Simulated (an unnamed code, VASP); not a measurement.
One calculation of Ga3O2, two programs

```
Ga O
1.0
     3.61768    0.00000    0.00000
     0.00000    3.61768    0.00000
     0.00000    0.00000    6.63302
Ga O
3 2
Direct
  0.50000 0.50000 0.50000
  0.00000 0.00000 0.24364
  0.00000 0.00000 0.75636
  0.00000 0.50000 0.50000
  0.50000 0.00000 0.50000
```

Alike in both runs: task relaxation of cell and atoms; functional PBE; k mesh 6 × 6 × 4; occupations gaussian, width 0.1 eV; no spin polarisation.

|  | VASP | unnamed code |
| --- | --- | --- |
| version | VASP 6.6.1 | unnamed code |
| potentials or method | VASP PAW PBE potentials, release 64 (Ga_d, O), cutoff 600 eV | scalar-relativistic, plane waves, PAW |
| valence electrons in the cell | 51 | 51 |

```csv
,VASP,unnamed code,unnamed code less VASP
"gap on the k mesh at the Fermi level, each at its own relaxed structure (eV)",none,none,-
relaxed volume (Å³/atom),21.00,21.07,+0.063
relaxed length of the cell vector where the two differ most in proportion (Å),6.482,6.555,+0.0731
```

A gap of «none» marks a metal or a gap that the smearing closes.

Noted on VASP's run: the volume moved by over 15 %.

How long it took:

- unnamed code: 135 s of wall time on 1 thread of an Intel Xeon Platinum 8259CL (Skylake/Cascade Lake), started by `dft run input.yaml --threads 1 --pin off --max-ram 2560MiB --backend cpu --events-out ev --progress --plain --runs-dir out`.

Each run was timed once on a shared host, so it is rough. The unnamed code's time covers its whole relaxation, of 14 steps. The unnamed code was a development build.
